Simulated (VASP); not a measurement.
Input of a VASP 6.6.1 run:

File INCAR:

```
SYSTEM = Ho2Sb2N
  PREC = Accurate
  ENCUT = 600
  EDIFF = 1E-6
  ISMEAR = 0
  SIGMA = 0.1
  LREAL = .FALSE.
  LASPH = .TRUE.
  NELM = 200
  ALGO = Normal
  ISIF = 2
  LWAVE = .FALSE.
  LCHARG = .FALSE.
  GGA = PE
  NBANDS = 24
  GGA_COMPAT = .FALSE.
  LMAXMIX = 6
```

KPOINTS

```
Automatic mesh
0
G
  6 6 2
  0 0 0
```

POSCAR

```
Ho2Sb2N
1.0
    3.4694063218      0.0000000000      0.0000000000
   -1.7347031609      3.0045940107      0.0000000000
    0.0000000000      0.0000000000     11.3435385085
Ho Sb N
2 2 1
Direct
    0.3333333333      0.6666666667      0.3818781578
    0.6666666667      0.3333333333      0.6181218422
    0.3333333333      0.6666666667      0.8406183882
    0.6666666667      0.3333333333      0.1593816118
    0.0000000000      0.0000000000      0.5000000000
```

Potentials or basis: VASP PAW PBE potentials, release 64 (Ho_3, Sb, N), 4f in core.

Command:

```bash
$ cat potpaw_PBE.64/Ho_3/POTCAR potpaw_PBE.64/Sb/POTCAR potpaw_PBE.64/N/POTCAR > POTCAR
$ mpirun -np 1 vasp_std > vasp.out
```

(1) What does it give for the pressure?

(2) What does it give for the band gap on the k mesh?

Results:

(1) 0.6 GPa.

(2) zero (an odd number of electrons rules out a gap without spin polarisation).

Caveat: spin-orbit coupling is left out, which moves the levels of the heavy elements; this functional lacks dispersion, which binds layers or chains, so the pressure and a relaxed spacing across them are unreliable; the 4f electrons are frozen in the core, so they carry no moment and show no levels; the run has no spin polarisation.

The PBE single point behind this (5 atoms in its input) took 58 s of wall time on one MPI rank of Intel Xeon Platinum 8488C (Sapphire Rapids). The host was shared, so the time is rough.
